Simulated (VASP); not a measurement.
# NbFeH6 (R-3) in VASP: single point with PBE

Aim: the single point of NbFeH6 with PBE.

Everything below comes from runs of VASP 6.6.1. Logs are shortened: lines on timing, memory, paths and dates and some standing lists are left out, and cuts for length are marked.

**1. The cell of the first run**

It takes space group R-3 (No. 148, trigonal). Conventional cell: a = 4.882 Å, b = 4.882 Å, c = 12.674 Å, α = 90.00°, β = 90.00°, γ = 120.00°. H (site symmetry 1) has 1 Nb at 1.76 Å and 1 Fe at 1.86 Å within 2.3 Å. Within 2.5 Å of Fe (site symmetry -3) lie 6 H at 1.86 Å. Nb (site symmetry -3) has 6 H at 1.76 Å within 2.3 Å.

**2. Single point, PBE**

The input, INCAR:

```
PREC     = Accurate       # precision mode
ENCUT    = 520            # plane-wave cutoff, eV
EDIFF    = 1E-6           # SCF threshold, eV
ISMEAR   = -1             # smearing method
SIGMA    = 0.1            # smearing width, eV
LREAL    = False          # projectors in reciprocal space
LASPH    = True           # aspherical terms in the spheres
NELM     = 60             # most SCF steps
ALGO     = Normal         # electronic algorithm
ISIF     = 2              # what is computed and relaxed
LWAVE    = False          # write WAVECAR
LCHARG   = False          # write CHGCAR
GGA      = PE             # functional
NBANDS   = 24             # bands
```

The input, KPOINTS:

```
regular mesh
0
Gamma
  6 6 6
```

The input, POSCAR:

```
NbFeH6
1.0
    4.8815940000      0.0000000000      0.0000000000
   -2.4407970000      4.2275900000      0.0000000000
   -2.4407970000      1.4091970000      4.2246360000
H Fe Nb
6 1 1
Direct
    0.3454000000      0.2543000000      0.2598000000
    0.7457000000      0.8313000000      0.2598000000
    0.1687000000      0.6546000000      0.2598000000
    0.6546000000      0.7457000000      0.7402000000
    0.2543000000      0.1687000000      0.7402000000
    0.8313000000      0.3454000000      0.7402000000
    0.0000000000      0.0000000000      0.0000000000
    0.5000000000      0.5000000000      0.5000000000
```

Potentials or basis: VASP PAW PBE potentials, release 64 (H, Fe, Nb_sv).

Started as:

```console
> cat potpaw_PBE.64/H/POTCAR potpaw_PBE.64/Fe/POTCAR potpaw_PBE.64/Nb_sv/POTCAR > POTCAR
> mpirun -np 1 vasp_std > vasp.out
```

OUTCAR:

```text
PREC = Accurate
   ENCUT = 520
   EDIFF = 1E-6
   ISMEAR = -1
   LREAL = False
   LASPH = True
   NELM = 60
   ISIF = 2
   GGA = PE

 ion  position               nearest neighbor table
   1  0.345  0.254  0.260-   8 1.76   7 1.86
   2  0.746  0.831  0.260-   8 1.76   7 1.86
   3  0.169  0.655  0.260-   8 1.76   7 1.86
   4  0.655  0.746  0.740-   8 1.76   7 1.86
   5  0.254  0.169  0.740-   8 1.76   7 1.86
   6  0.831  0.345  0.740-   8 1.76   7 1.86
   7  0.000  0.000  0.000-   2 1.86   5 1.86   3 1.86   6 1.86   1 1.86   4 1.86
   8  0.500  0.500  0.500-   3 1.76   6 1.76   5 1.76   2 1.76   1 1.76   4 1.76

  LATTYP: Found a trigonal (rhomboedric) cell.
 ALAT       =     5.0784730417
 COS(alpha) =     0.5380148840

  Lattice vectors:

 A1 = (   0.0000000000,  -2.8183930000,   4.2246360000)
 A2 = (   2.4407970000,   1.4091970000,   4.2246360000)
 A3 = (  -2.4407970000,   1.4091970000,   4.2246360000)

Analysis of symmetry for initial positions (statically):
=====================================================================
 Subroutine PRICEL returns:
 Original cell was already a primitive cell.

 Routine SETGRP: Setting up the symmetry group for a
 trigonal (rhombohedral) supercell.

 Subroutine GETGRP returns: Found  6 space group operations
 (whereof  6 operations were pure point group operations)
 out of a pool of 12 trial point group operations.

The static configuration has the point symmetry S_6 .

Analysis of symmetry for dynamics (positions and initial velocities):
=====================================================================
 Subroutine PRICEL returns:
 Original cell was already a primitive cell.

 Routine SETGRP: Setting up the symmetry group for a
 trigonal (rhombohedral) supercell.

 Subroutine GETGRP returns: Found  6 space group operations
 (whereof  6 operations were pure point group operations)
 out of a pool of 12 trial point group operations.

The dynamic configuration has the point symmetry S_6 .

 Subroutine INISYM returns: Found  6 space group operations
 (whereof  6 operations are pure point group operations),
 and found     1 'primitive' translations

----------------------------------------------------------------------------------------

                                     Primitive cell

  volume of cell :      87.1854

  direct lattice vectors                    reciprocal lattice vectors
     4.881594000  0.000000000  0.000000000     0.204851120  0.118270693  0.078902252
    -2.440797000  4.227590000  0.000000000     0.000000000  0.236541386 -0.078902280
    -2.440797000  1.409197000  4.224636000     0.000000000  0.000000000  0.236706784

  length of vectors
     4.881594000  4.881598837  5.078471769     0.249354173  0.249353960  0.236706784

  position of ions in fractional coordinates (direct lattice)
     0.345400000  0.254300000  0.259800000
     0.745700000  0.831300000  0.259800000
     0.168700000  0.654600000  0.259800000
     0.654600000  0.745700000  0.740200000
     0.254300000  0.168700000  0.740200000
     0.831300000  0.345400000  0.740200000
     0.000000000  0.000000000  0.000000000
     0.500000000  0.500000000  0.500000000

  ion indices of the primitive-cell ions
   primitive index   ion index
                 1           1
                 2           2
                 3           3
                 4           4
                 5           5
                 6           6
                 7           7
                 8           8

----------------------------------------------------------------------------------------

 KPOINTS: regular mesh

Automatic generation of k-mesh.
 Grid dimensions read from file:
 generate k-points for:    6    6    6

 Generating k-lattice:

  Cartesian coordinates                     Fractional coordinates (reciprocal lattice)
     0.034141853  0.019711782  0.013150375     0.166666667  0.000000000 -0.000000000
     0.000000000  0.039423564 -0.013150380     0.000000000  0.166666667  0.000000000
     0.000000000  0.000000000  0.039451131     0.000000000  0.000000000  0.166666667

  Length of vectors
     0.041559029  0.041558993  0.039451131

  Shift w.r.t. Gamma in fractional coordinates (k-lattice)
     0.000000000  0.000000000  0.000000000

 Subroutine IBZKPT returns following result:
 ===========================================

 Found     40 irreducible k-points:

 Following reciprocal coordinates:
            Coordinates               Weight
  0.000000  0.000000  0.000000      1.000000
  0.166667 -0.000000 -0.000000      6.000000
  0.333333 -0.000000 -0.000000      6.000000
  0.500000  0.000000  0.000000      3.000000
  0.166667  0.166667 -0.000000      6.000000
  0.333333  0.166667 -0.000000      6.000000
[... 16 lines left out ...]
  0.166667  0.333333  0.166667      6.000000
  0.166667  0.500000 -0.333333      6.000000
 [... further k-points ...]
   k-points           NKPTS =     40   k-points in BZ     NKDIM =     40   number of bands    NBANDS=     24
   number of dos      NEDOS =    301   number of ions     NIONS =      8
   total plane-waves  NPLWV =  51840
   dimension x,y,z NGX =    36 NGY =   36 NGZ =   40
   dimension x,y,z NGXF=    72 NGYF=   72 NGZF=   80
   ions per type =               6   1   1
   NGX,Y,Z   is equivalent  to a cutoff of  12.26, 12.26, 13.09 a.u.
   NGXF,Y,Z  is equivalent  to a cutoff of  24.52, 24.52, 26.19 a.u.
 SYSTEM =  unknown system
   PREC   = accura    normal or accurate (medium, high low for compatibility)
   ISTART =      0    job   : 0-new  1-cont  2-samecut
   ICHARG =      2    charge: 1-file 2-atom 10-const
   ISPIN  =      1    spin polarized calculation?
   LNONCOLLINEAR =      F non collinear calculations
   LSORBIT =      F    spin-orbit coupling
   LASPH  =      T    aspherical Exc in radial PAW
   ENCUT  =  520.0 eV  38.22 Ry    6.18 a.u.   9.08  9.08  9.44*2*pi/ulx,y,z
   NELM   =     60;   NELMIN=  2; NELMDL= -5     # of ELM steps
   EDIFF  = 0.1E-05   stopping-criterion for ELM
   LREAL  =      F    real-space projection
   EDIFFG = 0.1E-04   stopping-criterion for IOM
   NSW    =      0    number of steps for IOM
   IBRION =     -1    ionic relax: 0-MD 1-quasi-New 2-CG
   NFREE  =      0    steps in history (QN), initial steepest desc. (CG)
   ISIF   =      2    stress and relaxation
   ISYM   =      2    0-nonsym 1-usesym 2-fastsym
   POTIM  = 0.5000    time-step for ionic-motion
   TEBEG  =    0.0;   TEEND  =   0.0 temperature during run
   PSTRESS=    0.0 pullay stress
   NELECT =      27.0000    total number of electrons
   NUPDOWN=      -1.0000    fix difference up-down
   EMIN   =  10.00;   EMAX   =-10.00  energy-range for DOS
   EFERMI =   0.00;   METHOD = LEGACY
   ISMEAR =    -1;   SIGMA  =   0.10  broadening in eV -4-tet -1-fermi 0-gaus
   EFERMI_NEDOS =   21; number of points for ismear=-14 and -15
   IALGO  =     38    algorithm
   IMIX   =      4    mixing-type and parameters
     AMIX     =   0.40;   BMIX     =  1.00
     AMIX_MAG =   1.60;   BMIX_MAG =  1.00
  volume/ion in A,a.u.               =      10.90        73.54
  Fermi-wavevector in a.u.,A,eV,Ry     =   1.107596  2.093053 16.691212  1.226769
  Thomas-Fermi vector in A             =   2.244113
   LORBIT       =      0    0 simple, 1 ext, 2 COOP (PROOUT), +10 PAW based schemes
   GGA     = PE    functional components
   LHFCALC =     F    Hartree Fock is set to
   AEXX    =    0.0000 exact exchange contribution
   IVDW    =     0    specifies the selected vdW correction
   LEPSILON=     F    determine dielectric tensor
   LRPA    =     F    only Hartree local field effects (RPA)
 non-spin polarized calculation
  energy-cutoff  :      520.00
  volume of cell :       87.19
 maximum number of plane-waves:      2370
   NGX = 19   NGY = 19   NGZ = 19

 number of electron      27.0000005 magnetization

 Free energy of the ion-electron system (eV)
  ---------------------------------------------------
  ext. energy  EPLUGINS =         0.00000000
  ---------------------------------------------------
  free energy    TOTEN  =       -32.90792926 eV

  energy without entropy =      -32.67087862  energy(sigma->0) =      -32.78940394

 E-fermi :   1.0541     XC(G=0):  -8.6971

 val. band max:        1.0471132258   @ k =   0.1667   0.1667  -0.3333
 cond. band min:       1.0549618456   @ k =   0.3333   0.1667  -0.0000
 fundamental gap:      0.0078486199
 Fermi energy:         1.0540594238

 k-point     1 :       0.0000    0.0000    0.0000
  band No.  band energies     occupation
      1     -54.7992      2.00000
      2     -30.9005      2.00000
      3     -30.8434      2.00000
      4     -30.8434      2.00000
      5      -6.0209      2.00000
      6      -3.7416      2.00000
[... 16 lines left out ...]
     23       8.7209      0.00000
     24       9.0279      0.00000

 k-point     2 :       0.1667   -0.0000   -0.0000
  band No.  band energies     occupation
      1     -54.7991      2.00000
      2     -30.9006      2.00000
      3     -30.8443      2.00000
      4     -30.8436      2.00000
      5      -5.7761      2.00000
      6      -3.7259      2.00000
[... 16 lines left out ...]
     23       9.0185      0.00000
     24       9.6545      0.00000

 k-point     3 :       0.3333   -0.0000   -0.0000
  band No.  band energies     occupation
      1     -54.7991      2.00000
      2     -30.9008      2.00000
      3     -30.8461      2.00000
      4     -30.8440      2.00000
      5      -5.0694      2.00000
      6      -3.6917      2.00000
[... 16 lines left out ...]
     23       9.2592      0.00000
     24       9.7753      0.00000
[... 514 lines left out ...]
 k-point    23 :       0.1667    0.3333    0.1667
  band No.  band energies     occupation
      1     -54.7991      2.00000
      2     -30.9011      2.00000
      3     -30.8463      2.00000
      4     -30.8448      2.00000
      5      -4.7626      2.00000
      6      -3.7993      2.00000
[... 16 lines left out ...]
     23       9.6290      0.00000
     24      10.2261      0.00000

 k-point    24 :       0.1667    0.5000   -0.3333
  band No.  band energies     occupation
      1     -54.7991      2.00000
      2     -30.9011      2.00000
      3     -30.8463      2.00000
      4     -30.8448      2.00000
      5      -4.8051      2.00000
      6      -3.7391      2.00000
[... 16 lines left out ...]
     23       9.5502      0.00000
     24      10.2762      0.00000

 [... further k-points ...]

------------------------ aborting loop because EDIFF is reached ----------------------------------------

  FORCE on cell =-STRESS in cart. coord.  units (eV):
  Direction    XX          YY          ZZ          XY          YZ          ZX
  --------------------------------------------------------------------------------------
  -------------------------------------------------------------------------------------
  Total       -2.1717877     -2.1717934     -3.1330152     -0.0000139     -0.0000002     -0.0000000
  in kB      -39.9102215    -39.9103269    -57.5743792     -0.0002550     -0.0000045     -0.0000000
  external PRESSURE =     -45.7983092 kB  Pullay stress =       0.0000000 kB

 VOLUME and BASIS-vectors are now :
 -----------------------------------------------------------------------------
  energy-cutoff  :      520.00
  volume of cell :       87.19
      direct lattice vectors                 reciprocal lattice vectors
     4.881594000  0.000000000  0.000000000     0.204851120  0.118270693  0.078902252
    -2.440797000  4.227590000  0.000000000     0.000000000  0.236541386 -0.078902280
    -2.440797000  1.409197000  4.224636000     0.000000000  0.000000000  0.236706784

 POSITION                                       TOTAL-FORCE (eV/Angst)
 -----------------------------------------------------------------------------------
      0.43129      1.44119      1.09756         0.200321     -2.032127     -1.562057
      0.97705      3.88050      1.09756         1.659710      1.189547     -1.562057
     -1.40834      3.13349      1.09756        -1.860032      0.842580     -1.562057
     -0.43129      4.19560      3.12708        -0.200321      2.032127      1.562057
     -0.97705      1.75628      3.12708        -1.659710     -1.189547      1.562057
      1.40834      2.50330      3.12708         1.860032     -0.842580      1.562057
      0.00000      0.00000      0.00000         0.000000     -0.000000     -0.000000
      0.00000      2.81839      2.11232         0.000000     -0.000000     -0.000000
 -----------------------------------------------------------------------------------
    total drift:                               -0.000000      0.000000      0.000000

  FREE ENERGIE OF THE ION-ELECTRON SYSTEM (eV)
  ---------------------------------------------------
  free  energy   TOTEN  =       -32.9079292568 eV

  energy  without entropy=      -32.6708786223  energy(sigma->0) =      -32.78940394
```

Wall time 4.6 min (1 thread of AMD EPYC 7R43 (Zen 3), shared host); peak memory 0.23 GiB.

What came out:

- Free energy: -32.9079 eV
- Pressure: -4.6 GPa
- Largest force: 2.571 eV/Å
- Band gap on the k mesh: zero (an odd number of electrons rules out a gap without spin polarisation)

Forces on the atoms (eV/Å):
```
H    0.200 -2.032 -1.562
H    1.660  1.190 -1.562
H   -1.860  0.843 -1.562
H   -0.200  2.032  1.562
H   -1.660 -1.190  1.562
H    1.860 -0.843  1.562
Fe   0.000  0.000  0.000
Nb   0.000  0.000  0.000
```

Stress tensor (GPa, compression positive):
```
-3.99  0.00  0.00
 0.00 -3.99  0.00
 0.00  0.00 -5.76
```

Levels at points of the mesh, in eV from the Fermi level:
| k point | band 10 | band 11 | band 12 | band 13 | band 14 | band 15 | band 16 | band 17 |
| --- | --- | --- | --- | --- | --- | --- | --- | --- |
| (0.00, 0.00, 0.00) | -1.47 | -1.01 | -0.94 | -0.94 | -0.08 | -0.08 | 0.37 | 0.52 |
| (0.50, 0.00, 0.00) | -2.74 | -0.54 | -0.50 | -0.45 | -0.07 | 0.13 | 0.31 | 1.76 |
| (0.50, 0.50, 0.00) | -2.29 | -1.17 | -0.45 | -0.44 | -0.11 | 0.11 | 0.39 | 0.52 |
| (0.00, 0.00, 0.50) | -2.77 | -0.55 | -0.50 | -0.50 | 0.07 | 0.09 | 0.09 | 1.91 |

Caveat: the cell stands under tension; an odd number of electrons without spin polarisation forces a metal; a magnetic or distorted state may lie lower; the run has no spin polarisation. Spin polarisation is off, so any magnetic state and its effect on volume and gap are missing.
